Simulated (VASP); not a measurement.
Here is a VASP 6.6.1 calculation.

Contents of INCAR:

```
  PREC = Accurate
  ENCUT = 520
  EDIFF = 1E-6
  ISMEAR = 0
  SIGMA = 0.1
  LREAL = False
  LASPH = True
  NELM = 100
  ALGO = Fast
  ISIF = 2
  LWAVE = False
  LCHARG = True
  GGA = PE
  LELF = True
  LVHAR = True
  NBANDS = 20
```

KPOINTS

```
Automatic mesh
0
Gamma
  16 12 10
```

The input POSCAR:

```
Ga
1.0
    2.7798668644      0.0000000000      0.0296735479
    0.0000000000      3.1937929388      0.0000000000
   -1.3015135652      0.0000000000      3.9996674576
Ga
2
Direct
    0.8300419032      0.2500000000      0.2503184633
    0.1699580968      0.7500000000      0.7496815367
```

Potentials or basis: VASP PAW PBE potentials, release 64 (Ga_d).

Run with:

```console
$ cat potpaw_PBE.64/Ga_d/POTCAR > POTCAR
$ mpirun -np 1 vasp_std > vasp.out
```

**Question.** Estimate the band gap on the k mesh.

**Answer.** Zero (bands 13 and 14 overlap by 9.60 eV).

**Question.** What does it give for the largest force?

**Answer.** 0.703 eV/Å.

**Question.** What does it give for the pressure?

**Answer.** 5.0 GPa.

Forces in eV/Å, atoms in the order of the input:
```
Ga  -0.049  0.000 -0.701
Ga   0.049  0.000  0.701
```

Caveat: the cell differs from its parent crystal (strained); the stress differs along the axes, from 1 to 7 GPa.

Run time: the PBE single point behind this (2 atoms in its input) took 2.3 min (wall time) on one MPI rank of Intel Xeon Platinum 8488C (Sapphire Rapids). The host was shared with other jobs, which can slow a run.
